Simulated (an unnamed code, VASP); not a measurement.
# Two plane-wave programs on TiSn2

```xyz
3
Lattice="-1.8303 1.8303 4.8126 1.8303 -1.8303 4.8126 1.8303 1.8303 -4.8126" Properties=species:S:1:pos:R:3 pbc="T T T"
Ti    0.0000    0.0000    0.0000
Sn    0.0000    0.0000    6.3264
Sn    0.0000    0.0000    3.2988
```

Alike in both runs: functional PBE; k mesh 18 × 18 × 18; occupations gaussian, width 0.1 eV; no spin polarisation.

The unnamed code relaxed the structure, and its values are those at the end. VASP's run is a single point on that final structure, the one shown.

|  | VASP | unnamed code |
| --- | --- | --- |
| version | VASP 6.6.1 | unnamed code |
| potentials or method | VASP PAW PBE potentials, release 64 (Ti_sv, Sn_d) | scalar-relativistic, plane waves, PAW |
| plane-wave cutoff (eV) | 520 | 420 |
| valence electrons in the cell | 40 | 40 |

```csv
,VASP,unnamed code,unnamed code less VASP
gap on the k mesh at the Fermi level (eV),none,none,-
pressure (GPa),-0.1,0.0,+0.11
```

A gap of «none» marks a metal or a gap that the smearing closes.

Run times:

|  | unnamed code | VASP |
| --- | --- | --- |
| wall time | 213 s | not given |
| run on | 1 thread | 1 core |
| processor | Arm Neoverse V2 | Intel Xeon 6975P-C (Granite Rapids) |
| launch command | `dft run input.yaml --threads 1 --pin off --max-ram 2560MiB --backend cpu --events-out ev --progress --plain --runs-dir out` | `mpirun -np 1 vasp_std > vasp.out` |

Each time is that of a single run on a shared host, so it is rough. The unnamed code's time covers its whole relaxation, of 6 steps. The unnamed code was a development build. These times show the scale of the cost.
